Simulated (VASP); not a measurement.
# ZnPtC6N6 (Fm-3m) in VASP: further runs

ZnPtC6N6 is run at these levels: PBE; tasks: single point, relaxation of cell and atoms.

Program: VASP 6.6.1. These are calculated values, not measurements. Logs are shortened: lines on timing, memory, paths and dates and some standing lists are left out, and cuts for length are marked.

### 1 The cell of the first run

Symmetry: Fm-3m, No. 225, cubic system. The conventional cell has a = 10.189 Å, b = 10.189 Å, c = 10.189 Å, α = 90.00°, β = 90.00°, γ = 90.00°. Within 2.5 Å of Zn (site symmetry m-3m) lie 6 C at 1.92 Å. Within 2.7 Å of Pt (site symmetry m-3m) lie 6 N at 2.01 Å. Within 1.6 Å of C (site symmetry 4mm) lie 1 N at 1.17 Å. N (site symmetry 4mm) has 1 C at 1.17 Å within 1.6 Å.

### 2 Single point, PBE

The input, INCAR:

```
SYSTEM = ZnPtC6N6
PREC = Accurate ; ENCUT = 520
EDIFF = 1E-6 ; ISMEAR = 0
SIGMA = 0.1 ; LREAL = .FALSE.
LASPH = .TRUE. ; NELM = 100
ALGO = Normal ; ISIF = 2
LWAVE = .FALSE. ; LCHARG = .FALSE.
GGA = PE ; NBANDS = 51
```

The input, KPOINTS:

```
Automatic mesh
0
G
  4 4 4
  0 0 0
```

The input, POSCAR:

```
ZnPtC6N6
1.0
    0.0000000000      5.0945000000      5.0945000000
    5.0945000000      0.0000000000      5.0945000000
    5.0945000000      5.0945000000      0.0000000000
Zn Pt C N
1 1 6 6
Direct
    0.0000000000      0.0000000000      0.0000000000
    0.5000000000      0.5000000000      0.5000000000
    0.8118559200      0.1881440800      0.1881440800
    0.1881440800      0.8118559200      0.1881440800
    0.1881440800      0.1881440800      0.8118559200
    0.1881440800      0.8118559200      0.8118559200
    0.8118559200      0.1881440800      0.8118559200
    0.8118559200      0.8118559200      0.1881440800
    0.6970262000      0.3029738000      0.3029738000
    0.3029738000      0.6970262000      0.3029738000
    0.3029738000      0.3029738000      0.6970262000
    0.3029738000      0.6970262000      0.6970262000
    0.6970262000      0.3029738000      0.6970262000
    0.6970262000      0.6970262000      0.3029738000
```

Potentials or basis: VASP PAW PBE potentials, release 64 (Zn, Pt, C, N).

Launch:

```console
$ cat potpaw_PBE.64/Zn/POTCAR potpaw_PBE.64/Pt/POTCAR potpaw_PBE.64/C/POTCAR potpaw_PBE.64/N/POTCAR > POTCAR
$ mpirun -np 1 vasp_std > vasp.out
```

OUTCAR:

```text
SYSTEM = ZnPtC6N6
   PREC = Accurate
   ENCUT = 520
   EDIFF = 1E-6
   ISMEAR = 0
   LREAL = .FALSE.
   LASPH = .TRUE.
   NELM = 100
   ISIF = 2
   GGA = PE

 ion  position               nearest neighbor table
   1  0.000  0.000  0.000-   3 1.92   4 1.92   5 1.92   6 1.92   7 1.92   8 1.92
   2  0.500  0.500  0.500-   9 2.01  10 2.01  11 2.01  12 2.01  13 2.01  14 2.01
   3  0.812  0.188  0.188-   9 1.17   1 1.92
   4  0.188  0.812  0.188-  10 1.17   1 1.92
   5  0.188  0.188  0.812-  11 1.17   1 1.92
   6  0.188  0.812  0.812-  12 1.17   1 1.92
   7  0.812  0.188  0.812-  13 1.17   1 1.92
   8  0.812  0.812  0.188-  14 1.17   1 1.92
   9  0.697  0.303  0.303-   3 1.17   2 2.01
  10  0.303  0.697  0.303-   4 1.17   2 2.01
  11  0.303  0.303  0.697-   5 1.17   2 2.01
  12  0.303  0.697  0.697-   6 1.17   2 2.01
  13  0.697  0.303  0.697-   7 1.17   2 2.01
  14  0.697  0.697  0.303-   8 1.17   2 2.01

  LATTYP: Found a face centered cubic cell.
 ALAT       =    10.1890000000

  Lattice vectors:

 A1 = (   0.0000000000,   5.0945000000,   5.0945000000)
 A2 = (   5.0945000000,   0.0000000000,   5.0945000000)
 A3 = (   5.0945000000,   5.0945000000,   0.0000000000)

Analysis of symmetry for initial positions (statically):
=====================================================================
 Subroutine PRICEL returns:
 Original cell was already a primitive cell.

 Routine SETGRP: Setting up the symmetry group for a
 face centered cubic supercell.

 Subroutine GETGRP returns: Found 48 space group operations
 (whereof 48 operations were pure point group operations)
 out of a pool of 48 trial point group operations.

The static configuration has the point symmetry O_h .

Analysis of symmetry for dynamics (positions and initial velocities):
=====================================================================
 Subroutine PRICEL returns:
 Original cell was already a primitive cell.

 Routine SETGRP: Setting up the symmetry group for a
 face centered cubic supercell.

 Subroutine GETGRP returns: Found 48 space group operations
 (whereof 48 operations were pure point group operations)
 out of a pool of 48 trial point group operations.

The dynamic configuration has the point symmetry O_h .

 Subroutine INISYM returns: Found 48 space group operations
 (whereof 48 operations are pure point group operations),
 and found     1 'primitive' translations

----------------------------------------------------------------------------------------

                                     Primitive cell

  volume of cell :     264.4446

  direct lattice vectors                    reciprocal lattice vectors
     0.000000000  5.094500000  5.094500000    -0.098145058  0.098145058  0.098145058
     5.094500000  0.000000000  5.094500000     0.098145058 -0.098145058  0.098145058
     5.094500000  5.094500000  0.000000000     0.098145058  0.098145058 -0.098145058

  length of vectors
     7.204710994  7.204710994  7.204710994     0.169992228  0.169992228  0.169992228

  position of ions in fractional coordinates (direct lattice)
     0.000000000  0.000000000  0.000000000
     0.500000000  0.500000000  0.500000000
     0.811855920  0.188144080  0.188144080
     0.188144080  0.811855920  0.188144080
     0.188144080  0.188144080  0.811855920
     0.188144080  0.811855920  0.811855920
     0.811855920  0.188144080  0.811855920
     0.811855920  0.811855920  0.188144080
     0.697026200  0.302973800  0.302973800
     0.302973800  0.697026200  0.302973800
     0.302973800  0.302973800  0.697026200
     0.302973800  0.697026200  0.697026200
     0.697026200  0.302973800  0.697026200
     0.697026200  0.697026200  0.302973800

  ion indices of the primitive-cell ions
   primitive index   ion index
                 1           1
                 2           2
                 3           3
                 4           4
                 5           5
                 6           6
                 7           7
                 8           8
                 9           9
                10          10
                11          11
                12          12
                13          13
                14          14

----------------------------------------------------------------------------------------

 KPOINTS: Automatic mesh

Automatic generation of k-mesh.
 Grid dimensions read from file:
 generate k-points for:    4    4    4

 Generating k-lattice:

  Cartesian coordinates                     Fractional coordinates (reciprocal lattice)
    -0.024536265  0.024536265  0.024536265     0.250000000  0.000000000  0.000000000
     0.024536265 -0.024536265  0.024536265     0.000000000  0.250000000  0.000000000
     0.024536265  0.024536265 -0.024536265     0.000000000  0.000000000  0.250000000

  Length of vectors
     0.042498057  0.042498057  0.042498057

  Shift w.r.t. Gamma in fractional coordinates (k-lattice)
     0.000000000  0.000000000  0.000000000

 Subroutine IBZKPT returns following result:
 ===========================================

 Found      8 irreducible k-points:

 Following reciprocal coordinates:
            Coordinates               Weight
  0.000000  0.000000  0.000000      1.000000
  0.250000  0.000000  0.000000      8.000000
  0.500000  0.000000  0.000000      4.000000
  0.250000  0.250000  0.000000      6.000000
  0.500000  0.250000  0.000000     24.000000
 -0.250000  0.250000  0.000000     12.000000
  0.500000  0.500000  0.000000      3.000000
 -0.250000  0.500000  0.250000      6.000000
   k-points           NKPTS =      8   k-points in BZ     NKDIM =      8   number of bands    NBANDS=     51
   number of dos      NEDOS =    301   number of ions     NIONS =     14
   total plane-waves  NPLWV = 157464
   dimension x,y,z NGX =    54 NGY =   54 NGZ =   54
   dimension x,y,z NGXF=   108 NGYF=  108 NGZF=  108
   ions per type =               1   1   6   6
   NGX,Y,Z   is equivalent  to a cutoff of  12.46, 12.46, 12.46 a.u.
   NGXF,Y,Z  is equivalent  to a cutoff of  24.92, 24.92, 24.92 a.u.
 SYSTEM =  ZnPtC6N6
   PREC   = accura    normal or accurate (medium, high low for compatibility)
   ISTART =      0    job   : 0-new  1-cont  2-samecut
   ICHARG =      2    charge: 1-file 2-atom 10-const
   ISPIN  =      1    spin polarized calculation?
   LNONCOLLINEAR =      F non collinear calculations
   LSORBIT =      F    spin-orbit coupling
   LASPH  =      T    aspherical Exc in radial PAW
   ENCUT  =  520.0 eV  38.22 Ry    6.18 a.u.  13.40 13.40 13.40*2*pi/ulx,y,z
   NELM   =    100;   NELMIN=  2; NELMDL= -5     # of ELM steps
   EDIFF  = 0.1E-05   stopping-criterion for ELM
   LREAL  =      F    real-space projection
   EDIFFG = 0.1E-04   stopping-criterion for IOM
   NSW    =      0    number of steps for IOM
   IBRION =     -1    ionic relax: 0-MD 1-quasi-New 2-CG
   NFREE  =      0    steps in history (QN), initial steepest desc. (CG)
   ISIF   =      2    stress and relaxation
   ISYM   =      2    0-nonsym 1-usesym 2-fastsym
   POTIM  = 0.5000    time-step for ionic-motion
   TEBEG  =    0.0;   TEEND  =   0.0 temperature during run
   PSTRESS=    0.0 pullay stress
   NELECT =      76.0000    total number of electrons
   NUPDOWN=      -1.0000    fix difference up-down
   EMIN   =  10.00;   EMAX   =-10.00  energy-range for DOS
   EFERMI =   0.00;   METHOD = LEGACY
   ISMEAR =     0;   SIGMA  =   0.10  broadening in eV -4-tet -1-fermi 0-gaus
   EFERMI_NEDOS =   21; number of points for ismear=-14 and -15
   IALGO  =     38    algorithm
   IMIX   =      4    mixing-type and parameters
     AMIX     =   0.40;   BMIX     =  1.00
     AMIX_MAG =   1.60;   BMIX_MAG =  1.00
  volume/ion in A,a.u.               =      18.89       127.47
  Fermi-wavevector in a.u.,A,eV,Ry     =   1.080358  2.041581 15.880366  1.167174
  Thomas-Fermi vector in A             =   2.216347
   LORBIT       =      0    0 simple, 1 ext, 2 COOP (PROOUT), +10 PAW based schemes
   GGA     = PE    functional components
   LHFCALC =     F    Hartree Fock is set to
   AEXX    =    0.0000 exact exchange contribution
   IVDW    =     0    specifies the selected vdW correction
   LEPSILON=     F    determine dielectric tensor
   LRPA    =     F    only Hartree local field effects (RPA)
 non-spin polarized calculation
 Gauss-broadening in eV      SIGMA  =   0.10
  energy-cutoff  :      520.00
  volume of cell :      264.44
 maximum number of plane-waves:      7147
 NGX is ok and might be reduce to    54
   NGX = 27   NGY = 27   NGZ = 27

 number of electron      76.0000012 magnetization

 Free energy of the ion-electron system (eV)
  ---------------------------------------------------
  ext. energy  EPLUGINS =         0.00000000
  ---------------------------------------------------
  free energy    TOTEN  =      -101.20763772 eV

  energy without entropy =     -101.20763772  energy(sigma->0) =     -101.20763772

 E-fermi :  -0.1331     XC(G=0):  -7.1659

 val. band max:       -0.6304355092   @ k =  -0.2500   0.2500   0.0000
 cond. band min:       0.8603260700   @ k =   0.5000   0.5000   0.0000
 fundamental gap:      1.4907615792
 Fermi energy:        -0.1330536294

 k-point     1 :       0.0000    0.0000    0.0000
  band No.  band energies     occupation
      1     -18.9967      2.00000
      2     -18.5983      2.00000
      3     -18.5983      2.00000
      4     -18.5965      2.00000
      5     -18.5965      2.00000
      6     -18.5965      2.00000
[... 42 lines left out ...]
     49       4.2932      0.00000
     50       4.2932      0.00000
[... 369 lines left out ...]
     49       4.4493      0.00000
     50       5.5228      0.00000
 [bands above 50 left out]

------------------------ aborting loop because EDIFF is reached ----------------------------------------

  FORCE on cell =-STRESS in cart. coord.  units (eV):
  Direction    XX          YY          ZZ          XY          YZ          ZX
  --------------------------------------------------------------------------------------
  -------------------------------------------------------------------------------------
  Total       14.4867216     14.4867216     14.4867216      0.0000000      0.0000000     -0.0000000
  in kB       87.7699801     87.7699801     87.7699801      0.0000000      0.0000000     -0.0000000
  external PRESSURE =      87.7699801 kB  Pullay stress =       0.0000000 kB

 VOLUME and BASIS-vectors are now :
 -----------------------------------------------------------------------------
  energy-cutoff  :      520.00
  volume of cell :      264.44
      direct lattice vectors                 reciprocal lattice vectors
     0.000000000  5.094500000  5.094500000    -0.098145058  0.098145058  0.098145058
     5.094500000  0.000000000  5.094500000     0.098145058 -0.098145058  0.098145058
     5.094500000  5.094500000  0.000000000     0.098145058  0.098145058 -0.098145058

 POSITION                                       TOTAL-FORCE (eV/Angst)
 -----------------------------------------------------------------------------------
      0.00000      0.00000      0.00000        -0.000000      0.000000      0.000000
      5.09450      5.09450      5.09450        -0.000000      0.000000      0.000000
      1.91700      5.09450      5.09450         3.271451      0.000000      0.000000
      5.09450      1.91700      5.09450         0.000000      3.271451      0.000000
      5.09450      5.09450      1.91700         0.000000      0.000000      3.271451
      8.27200      5.09450      5.09450        -3.271451      0.000000      0.000000
      5.09450      8.27200      5.09450         0.000000     -3.271451      0.000000
      5.09450      5.09450      8.27200         0.000000      0.000000     -3.271451
      3.08700      5.09450      5.09450         0.439294      0.000000      0.000000
      5.09450      3.08700      5.09450         0.000000      0.439294      0.000000
      5.09450      5.09450      3.08700         0.000000      0.000000      0.439294
      7.10200      5.09450      5.09450        -0.439294      0.000000      0.000000
      5.09450      7.10200      5.09450         0.000000     -0.439294      0.000000
      5.09450      5.09450      7.10200         0.000000      0.000000     -0.439294
 -----------------------------------------------------------------------------------
    total drift:                               -0.000000      0.000000      0.000000

  FREE ENERGIE OF THE ION-ELECTRON SYSTEM (eV)
  ---------------------------------------------------
  free  energy   TOTEN  =      -101.2076377157 eV

  energy  without entropy=     -101.2076377157  energy(sigma->0) =     -101.20763772
```

It took 1.8 min on 1 thread of Intel Xeon 6975P-C (Granite Rapids), shared host; peak memory 0.46 GiB.

What came out:

```
Free energy            : -101.2076 eV
Pressure               : 8.8 GPa
Largest force          : 3.271 eV/Å
Band gap on the k mesh : 1.49 eV (least direct gap 1.53 eV)
```

Forces on the atoms (eV/Å):
```
Zn   0.000  0.000  0.000
Pt   0.000  0.000  0.000
C    3.271  0.000  0.000
C    0.000  3.271  0.000
C    0.000  0.000  3.271
C   -3.271  0.000  0.000
C    0.000 -3.271  0.000
C    0.000  0.000 -3.271
N    0.439  0.000  0.000
N    0.000  0.439  0.000
N    0.000  0.000  0.439
N   -0.439  0.000  0.000
N    0.000 -0.439  0.000
N    0.000  0.000 -0.439
```

Caveat: the cell stands under pressure; spin-orbit coupling is left out, which moves the levels of the heavy elements; forces of over 1 eV/Å act on the atoms, so gaps and moduli don't describe the material at rest. A k mesh can miss the band edges.

### 3 Single point, PBE

This run uses another cell than the first one, of 22.17 Å³/atom.

The input, INCAR:

```
SYSTEM = ZnPtC6N6
ALGO = Normal
EDIFF = 1E-6
ENCUT = 520
GGA = PE
ISIF = 2
ISMEAR = 0
LASPH = .TRUE.
LCHARG = .FALSE.
LREAL = .FALSE.
LWAVE = .FALSE.
NBANDS = 51
NELM = 60
PREC = Accurate
SIGMA = 0.1
```

The input, KPOINTS:

```
k-points
0
G
  4 4 4
  0 0 0
```

The input, POSCAR:

```
ZnPtC6N6
1.0
    0.0000000000      5.3736636797      5.3736636797
    5.3736636797      0.0000000000      5.3736636797
    5.3736636797      5.3736636797      0.0000000000
Zn Pt C N
1 1 6 6
Direct
    0.0000000000      0.0000000000      0.0000000000
    0.5000000000      0.5000000000      0.5000000000
    0.7934464984      0.2065535016      0.2065535016
    0.2065535016      0.7934464984      0.2065535016
    0.2065535016      0.2065535016      0.7934464984
    0.2065535016      0.7934464984      0.7934464984
    0.7934464984      0.2065535016      0.7934464984
    0.7934464984      0.7934464984      0.2065535016
    0.6848537329      0.3151462671      0.3151462671
    0.3151462671      0.6848537329      0.3151462671
    0.3151462671      0.3151462671      0.6848537329
    0.3151462671      0.6848537329      0.6848537329
    0.6848537329      0.3151462671      0.6848537329
    0.6848537329      0.6848537329      0.3151462671
```

Potentials or basis: VASP PAW PBE potentials, release 64 (Zn, Pt, C, N).

Launch:

```console
$ cat potpaw_PBE.64/Zn/POTCAR potpaw_PBE.64/Pt/POTCAR potpaw_PBE.64/C/POTCAR potpaw_PBE.64/N/POTCAR > POTCAR
$ mpirun -np 1 vasp_std > vasp.out
```

Wall time 2 min (1 thread of Intel Xeon 6975P-C (Granite Rapids), shared host); peak memory 0.56 GiB.

It converged, with:

```
Free energy            : -103.9074 eV
Pressure               : 0.4 GPa
Largest force          : 0.411 eV/Å
Band gap on the k mesh : 2.75 eV (least direct gap 2.88 eV)
```

Forces in eV/Å, atoms in the order of the input:
```
Zn   0.000  0.000  0.000
Pt   0.000  0.000  0.000
C   -0.367  0.000  0.000
C    0.000 -0.367  0.000
C    0.000  0.000 -0.367
C    0.367  0.000  0.000
C    0.000  0.367  0.000
C    0.000  0.000  0.367
N    0.411  0.000  0.000
N    0.000  0.411  0.000
N    0.000  0.000  0.411
N   -0.411  0.000  0.000
N    0.000 -0.411  0.000
N    0.000  0.000 -0.411
```

Levels at points of the mesh, in eV from the valence-band top:
```tsv
k point	band 34	band 35	band 36	band 37	band 38	band 39	band 40	band 41	band 42	band 43
(0.00, 0.00, 0.00)	-1.60	-1.60	-1.60	-0.47	-0.47	3.11	3.11	5.21	5.21	5.21
(0.50, 0.00, 0.00)	-1.40	-1.40	-1.31	0.00	0.00	2.88	2.88	4.66	4.94	4.94
(0.50, 0.50, 0.00)	-1.60	-1.29	-1.29	-0.47	-0.24	2.75	3.12	5.19	5.21	5.51
```

Caveat: spin-orbit coupling is left out, which moves the levels of the heavy elements. A k mesh can miss the band edges.

### 4 Single point, PBE

This run uses another cell than the first one, of 22.19 Å³/atom.

The input, INCAR:

```
SYSTEM = ZnPtC6N6
PREC     = Accurate       ! precision mode
ENCUT    = 520            ! plane-wave cutoff, eV
EDIFF    = 1E-6           ! SCF threshold, eV
ISMEAR   = 0              ! smearing method
SIGMA    = 0.02           ! smearing width, eV
LREAL    = .False.        ! projectors in reciprocal space
LASPH    = .True.         ! aspherical terms in the spheres
NELM     = 80             ! most SCF steps
ALGO     = Normal         ! electronic algorithm
ISIF     = 2              ! what is computed and relaxed
LWAVE    = .False.        ! write WAVECAR
LCHARG   = .False.        ! write CHGCAR
GGA      = PE             ! functional
NBANDS   = 51             ! bands
```

The input, KPOINTS:

```
Automatic mesh
0
Gamma
  4 4 4
  0 0 0
```

The input, POSCAR:

```
ZnPtC6N6
1.0
    0.0000000000      5.3753788203      5.3753788203
    5.3753788203      0.0000000000      5.3753788203
    5.3753788203      5.3753788203      0.0000000000
Zn Pt C N
1 1 6 6
Direct
    0.0000000000      0.0000000000      0.0000000000
    0.5000000000      0.5000000000      0.5000000000
    0.7933120923      0.2066879077      0.2066879077
    0.2066879077      0.7933120923      0.2066879077
    0.2066879077      0.2066879077      0.7933120923
    0.2066879077      0.7933120923      0.7933120923
    0.7933120923      0.2066879077      0.7933120923
    0.7933120923      0.7933120923      0.2066879077
    0.6847478357      0.3152521643      0.3152521643
    0.3152521643      0.6847478357      0.3152521643
    0.3152521643      0.3152521643      0.6847478357
    0.3152521643      0.6847478357      0.6847478357
    0.6847478357      0.3152521643      0.6847478357
    0.6847478357      0.6847478357      0.3152521643
```

Launch:

```console
$ cat potpaw_PBE.64/Zn/POTCAR potpaw_PBE.64/Pt/POTCAR potpaw_PBE.64/C/POTCAR potpaw_PBE.64/N/POTCAR > POTCAR
$ mpirun -np 1 vasp_std > vasp.out
```

Wall time 2 min (1 thread of Intel Xeon 6975P-C (Granite Rapids), shared host); peak memory 0.56 GiB.

Results (log left out):

```yaml
Free_energy: -103.9078 eV
Pressure: 0.4 GPa
Largest_force: 0.393 eV/Å
Band_gap_on_the_k_mesh: 2.76 eV (least direct gap 2.89 eV)
```

Forces in eV/Å, atoms in the order of the input:
```
Zn   0.000  0.000  0.000
Pt   0.000  0.000  0.000
C   -0.372  0.000  0.000
C    0.000 -0.372  0.000
C    0.000  0.000 -0.372
C    0.372  0.000  0.000
C    0.000  0.372  0.000
C    0.000  0.000  0.372
N    0.393  0.000  0.000
N    0.000  0.393  0.000
N    0.000  0.000  0.393
N   -0.393  0.000  0.000
N    0.000 -0.393  0.000
N    0.000  0.000 -0.393
```

Levels at points of the mesh, in eV from the valence-band top:
```csv
k point,band 35,band 36,band 37,band 38,band 39,band 40,band 41,band 42
"(0.00, 0.00, 0.00)",-1.59,-1.59,-0.47,-0.47,3.12,3.12,5.22,5.22
"(0.50, 0.00, 0.00)",-1.39,-1.30,0.00,0.00,2.90,2.90,4.67,4.95
"(0.50, 0.50, 0.00)",-1.28,-1.28,-0.47,-0.24,2.76,3.13,5.20,5.22
```

Caveat: spin-orbit coupling is left out, which moves the levels of the heavy elements. A k mesh can miss the band edges.

[end of part 1 of 2]
